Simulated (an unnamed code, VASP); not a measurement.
**One calculation of Ga, two programs**

```xyz
3
Lattice="3.3880 0.0000 0.0000 -1.6940 2.9341 0.0000 0.0000 0.0000 5.3407" Properties=species:S:1:pos:R:3 pbc="T T T"
Ga    1.6940    0.9780    3.8718
Ga    1.6940    0.9780    1.4689
Ga    0.0000    0.0000    0.0000
```

Alike in both runs: task relaxation of cell and atoms; functional PBE; k mesh 6 × 6 × 4; occupations gaussian, width 0.1 eV; no spin polarisation.

|  | VASP | unnamed code |
| --- | --- | --- |
| version | VASP 6.6.1 | unnamed code |
| potentials or method | VASP PAW PBE potentials, release 64 (Ga_d) | scalar-relativistic, plane waves, PAW |
| plane-wave cutoff (eV) | 600 | 420 |
| valence electrons in the cell | 39 | 39 |

|  | VASP | unnamed code | unnamed code less VASP |
| --- | --- | --- | --- |
| gap on the k mesh at the Fermi level, each at its own relaxed structure (eV) | none | none | - |
| relaxed volume (Å³/atom) | 21.28 | 21.16 | -0.113 |
| relaxed length of the cell vector where the two differ most in proportion (Å) | 3.421 | 3.410 | -0.0104 |

A gap of «none» marks a metal or a gap that the smearing closes.

Noted on VASP's run: the volume moved by over 15 %.

Run times:

- unnamed code: 16 s of wall time on 1 thread of an Intel Xeon Platinum 8559C (Emerald Rapids), started by `dft run input.yaml --threads 1 --pin off --max-ram 2560MiB --backend cpu --events-out ev --progress --plain --runs-dir out`.

Each time is that of a single run on a shared host, so it is rough. The unnamed code's time covers its whole relaxation, of 10 steps. The unnamed code was a development build.
